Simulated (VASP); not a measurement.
Set up this calculation in VASP 6.6.1, as the native input.

| Item | Value |
| --- | --- |
| Task | single point |
| Functional | LDA |
| Potentials or basis | VASP PAW LDA potentials, release 64 (Zr_sv, Si) |
| Cutoff | 500 eV |
| k mesh | 8 × 8 × 8 |
| Occupations | gaussian, width 0.05 eV |
| Spin | collinear spin |
| Starting moments | [1.0, 1.0, 1.0, 2.0] μB |
| Dipole correction | no |
| Further INCAR settings | ALGO = Normal; EDIFF = 1e-06; NBANDS = 32 |

The structure of Zr3Si lies in POSCAR:

```
Zr3Si
1.0
    4.3082686465      0.0000000000      0.0000000000
    0.0000000000      4.3082686465      0.0000000000
    0.0000000000      0.0000000000      4.3082686465
Zr Si
3 1
Direct
    0.0000000000      0.5000000000      0.5000000000
    0.5000000000      0.5000000000      0.0000000000
    0.5000000000      0.0000000000      0.5000000000
    0.0000000000      0.0000000000      0.0000000000
```

These files were run (other wordings do the same):

INCAR

```
PREC = Accurate
ENCUT = 500
EDIFF = 1E-6
ISMEAR = 0
SIGMA = 0.05
LREAL = F
LASPH = T
NELM = 200
ALGO = Normal
ISIF = 2
LWAVE = F
LCHARG = F
ISPIN = 2
MAGMOM = 1 1 1 2
LORBIT = 11
LMAXMIX = 4
NBANDS = 32
GGA_COMPAT = F
```

KPOINTS

```
regular mesh
0
Gamma
  8 8 8
```

Potentials or basis: VASP PAW LDA potentials, release 64 (Zr_sv, Si).

Launch:

```sh
$ cat potpaw_LDA.64/Zr_sv/POTCAR potpaw_LDA.64/Si/POTCAR > POTCAR
$ mpirun -np 1 vasp_std > vasp.out
```

Results of the run:

| Item | Value |
| --- | --- |
| Pressure | -6.6 GPa |
| Band gap on the k mesh | zero (filled and empty bands overlap) |
| Net moment | 0.00 μB per cell |
| Valence electrons inside the program's atomic spheres | Zr 9.95; Si 1.61 |

Caveat: the cell stands under tension.

It took 2.3 min on 1 thread of Oxide Virtual Turin-like Processor, on a shared host, peak memory 0.2 GiB.
